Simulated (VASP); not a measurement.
A run of VASP 6.6.1 is set up as follows.

File INCAR:

```
SYSTEM = PtS2
PREC = Accurate ; ENCUT = 500
EDIFF = 1E-6 ; ISMEAR = -1
SIGMA = 0.15 ; LREAL = .FALSE.
LASPH = .TRUE. ; NELM = 120
ALGO = Normal ; ISIF = 2
LWAVE = .FALSE. ; LCHARG = .FALSE.
GGA = PE ; IVDW = 12
NBANDS = 18 ; GGA_COMPAT = .FALSE.
```

File KPOINTS:

```
regular mesh
0
G
  21 21 14
  0 0 0
```

File POSCAR:

```
PtS2
1.0
    3.5859642528      0.0000000000      0.0000000000
   -1.7929821264      3.1055361400      0.0000000000
    0.0000000000      0.0000000000      4.6307790220
Pt S
1 2
Direct
    0.0000000000      0.0000000000      0.0000000000
    0.3333333333      0.6666666667      0.2603357355
    0.6666666667      0.3333333333      0.7396642645
```

Potentials or basis: VASP PAW PBE potentials, release 64 (Pt, S).

Launch:

```sh
$ cat potpaw_PBE.64/Pt/POTCAR potpaw_PBE.64/S/POTCAR > POTCAR
$ mpirun -np 1 vasp_std > vasp.out
```

Estimate the pressure.

-0.4 GPa.

What does it give for the dispersion energy per atom?

-0.454 eV.

Predict the band gap on the k mesh.

zero (bands 11 and 12 overlap by 0.08 eV).

Stress tensor (GPa, compression positive):
```
-0.52  0.00  0.00
 0.00 -0.52  0.00
 0.00  0.00 -0.28
```

Caveat: spin-orbit coupling is left out, which moves the levels of the heavy elements.

The PBE+D3(BJ) single point behind this (3 atoms in its input) took 11 min of wall time on one MPI rank of AMD EPYC 9755. The host was shared with other jobs.
